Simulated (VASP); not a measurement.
Wanted: the native input for a VASP 6.6.1 run.

```
Task                   : single point
Functional             : PBE
Dispersion             : D3(BJ)
Potentials or basis    : VASP PAW PBE potentials, release 64 (Ga_d, Bi_d, H)
Cutoff                 : 400 eV
k mesh                 : 6 × 6 × 1
Occupations            : gaussian, width 0.05 eV
Spin                   : no spin polarisation
Dipole correction      : yes
Further INCAR settings : ALGO = Normal; EDIFF = 1e-06; NBANDS = 23; NELMDL = -8
```

The structure of GaBiH2 lies in POSCAR:

```
GaBiH2
1.0
    4.5372803780      0.0000000000      0.0000000000
   -2.2686401890      3.9294000714      0.0000000000
    0.0000000000      0.0000000000     25.8582420461
Ga Bi H
1 1 2
Direct
    0.3333333333      0.6666666667      0.2748435899
    0.6666666667      0.3333333333      0.2433009411
    0.3333333333      0.6666666667      0.3356423460
    0.6666666667      0.3333333333      0.1740257513
```

The input as run:

INCAR

```
PREC = Accurate
ENCUT = 400
EDIFF = 1E-6
ISMEAR = 0
SIGMA = 0.05
LREAL = False
LASPH = True
NELM = 120
ALGO = Normal
ISIF = 2
LWAVE = False
LCHARG = False
LDIPOL = True
IDIPOL = 3
DIPOL = 0.5 0.5 0.257
GGA = PE
IVDW = 12
NBANDS = 23
GGA_COMPAT = False
NELMDL = -8
```

KPOINTS

```
Automatic mesh
0
Gamma
  6 6 1
```

Potentials or basis: VASP PAW PBE potentials, release 64 (Ga_d, Bi_d, H).

Run with:

```sh
$ cat potpaw_PBE.64/Ga_d/POTCAR potpaw_PBE.64/Bi_d/POTCAR potpaw_PBE.64/H/POTCAR > POTCAR
$ mpirun -np 1 vasp_std > vasp.out
```

It gave:

- Largest force: 0.023 eV/Å
- Band gap on the k mesh: 0.29 eV
- Dispersion energy per atom: -0.088 eV

Caveat: spin-orbit coupling is left out, which moves the levels of the heavy elements.

Wall time 100 s on 1 thread of Intel Xeon 8481C, with other jobs on the host, peak memory 0.44 GiB.
